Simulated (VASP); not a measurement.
CsLiMoO4: single point with LDA

CsLiMoO4:

```xyz
7
Lattice="0.0000 4.1960 4.1960 4.1960 0.0000 4.1960 4.1960 4.1960 0.0000" Properties=species:S:1:pos:R:3 pbc="T T T"
Cs    6.2940    6.2940    6.2940
Li    4.1960    4.1960    4.1960
Mo    2.0980    2.0980    2.0980
O     3.1152    5.2768    5.2768
O     5.2768    5.2768    3.1152
O     5.2768    3.1152    5.2768
O     3.1152    3.1152    3.1152
```

```json
{
 "Program": "VASP 6.6.1",
 "Task": "single point",
 "Functional": "LDA",
 "Potentials or basis": "VASP PAW LDA potentials, release 64 (Cs_sv, Li_sv, Mo_sv, O)",
 "Cutoff": "750 eV",
 "k mesh": "6 × 6 × 6",
 "Occupations": "gaussian, width 0.01 eV",
 "Spin": "no spin polarisation"
}
```

```
Pressure               : -1.6 GPa
Largest force          : 0.112 eV/Å
Band gap on the k mesh : 4.44 eV (least direct gap 4.48 eV)
```

Forces in eV/Å, atoms in the order of the input:
```
Cs   0.000  0.000  0.000
Li   0.000  0.000  0.000
Mo   0.000  0.000  0.000
O    0.065 -0.065 -0.065
O   -0.065 -0.065  0.065
O   -0.065  0.065 -0.065
O    0.065  0.065  0.065
```

Levels at points of the mesh, in eV from the valence-band top:
```csv
k point,band 23,band 24,band 25,band 26,band 27,band 28
"(0.00, 0.00, 0.00)",0.00,0.00,0.00,4.47,4.63,4.63
"(0.50, 0.00, 0.00)",-0.48,-0.48,0.00,4.82,4.82,5.74
"(0.50, 0.50, 0.00)",-0.49,-0.36,-0.36,4.44,5.07,5.94
```

Run time: 4.2 min on 1 thread of Intel Xeon 8481C, with other jobs on the host, peak memory 0.4 GiB.

Caveat: spin-orbit coupling is left out, which moves the levels of the heavy elements. A k mesh can miss the band edges.
